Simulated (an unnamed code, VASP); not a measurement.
## Two plane-wave programs on W2N

File INCAR:

```
  PREC = Accurate
  ENCUT = 600
  EDIFF = 1E-6
  ISMEAR = 0
  SIGMA = 0.1
  LREAL = False
  LASPH = True
  NELM = 120
  ALGO = Normal
  ISIF = 2
  LWAVE = False
  LCHARG = False
  GGA = PS
  NBANDS = 60
  GGA_COMPAT = False
```

File KPOINTS:

```
regular mesh
0
Gamma
  15 15 2
```

POSCAR

```
W2N
1.0
    2.8010314387      0.0000000000      0.0000000000
   -1.4005157194      2.4257643828      0.0000000000
    0.0000000000      0.0000000000     17.4892085454
W N
6 3
Direct
    0.0000000000      0.0000000000      0.0758140313
    0.0000000000      0.0000000000      0.9241859687
    0.3333333333      0.6666666667      0.2620636429
    0.6666666667      0.3333333333      0.7379363571
    0.3333333333      0.6666666667      0.4175613375
    0.6666666667      0.3333333333      0.5824386625
    0.0000000000      0.0000000000      0.5000000000
    0.3333333333      0.6666666667      0.1505324067
    0.6666666667      0.3333333333      0.8494675933
```

Input for the unnamed code:

```yaml
crystal:
  lattice:
    - [2.8010314387, 0.0, 0.0]
    - [-1.4005157194, 2.4257643828, 0.0]
    - [0.0, 0.0, 17.4892085454]
  atoms:
    - { symbol: W, position: [0.0, 0.0, 0.0758140313] }
    - { symbol: W, position: [0.0, 0.0, 0.9241859687] }
    - { symbol: W, position: [0.3333333333, 0.6666666667, 0.2620636429] }
    - { symbol: W, position: [0.6666666667, 0.3333333333, 0.7379363571] }
    - { symbol: W, position: [0.3333333333, 0.6666666667, 0.4175613375] }
    - { symbol: W, position: [0.6666666667, 0.3333333333, 0.5824386625] }
    - { symbol: "N", position: [0.0, 0.0, 0.5] }
    - { symbol: "N", position: [0.3333333333, 0.6666666667, 0.1505324067] }
    - { symbol: "N", position: [0.6666666667, 0.3333333333, 0.8494675933] }
basis:
  ecutwfc: 600.0
kpoints:
  mp_grid: { grid: [15, 15, 2] }
hamiltonian:
  xc: pbesol
  pseudopotentials: { kind: paw, paw: { folder: soft_1 } }
scf:
  occupations: { method: gaussian, width: 0.1 }
output:
  forces: true
  stress: true
  eigenvalues: true
```

Alike in both runs: task single point; functional PBEsol; k mesh 15 × 15 × 2; occupations gaussian, width 0.1 eV; no spin polarisation.

|  | VASP | unnamed code |
| --- | --- | --- |
| version | VASP 6.6.1 | unnamed code |
| potentials or method | VASP PAW PBE potentials, release 64 (W_sv, N) | scalar-relativistic, plane waves, PAW |
| plane-wave cutoff (eV) | 600 | 600 |
| valence electrons in the cell | 99 | 99 |

VASP gave:

* gap on the k mesh at the Fermi level (eV): none
* pressure (GPa): 1.0
* traceless stress, the component that is largest in VASP (GPa): 0.28
* rms of the force components (eV/Å): 0.040

Problem. Estimate the unnamed code's values.

Solution. gap on the k mesh at the Fermi level (eV): none; pressure (GPa): 0.0; traceless stress, the component that is largest in VASP (GPa): 0.01; rms of the force components (eV/Å): 0.000.

VASP's potentials were made for PBE, not for PBEsol, and the unnamed code warns of the same on its side. Atom by atom the forces differ by 0.039 eV/Å (rms over components). A gap of «none» marks a metal or a gap that the smearing closes. The functional is the same, so the differences come from potentials, cutoffs and numerics.

Spin-orbit coupling is off throughout.

How long it took:

|  | unnamed code | VASP |
| --- | --- | --- |
| wall time | 4.3 s | not given |
| run on | 4 threads | 1 core |
| processor | Intel Xeon 6975P-C (Granite Rapids) | virtual AMD Turin |
| launch command | `dft run input.yaml --threads 4 --pin off --max-ram 10240MiB --backend cpu --events-out ev --progress --plain --runs-dir out` | `mpirun -np 1 vasp_std > vasp.out` |

Each run was timed once on a host shared with other jobs, which can slow it. A time includes anything else that the run computed. The unnamed code was a development build. These times show the scale of the cost.
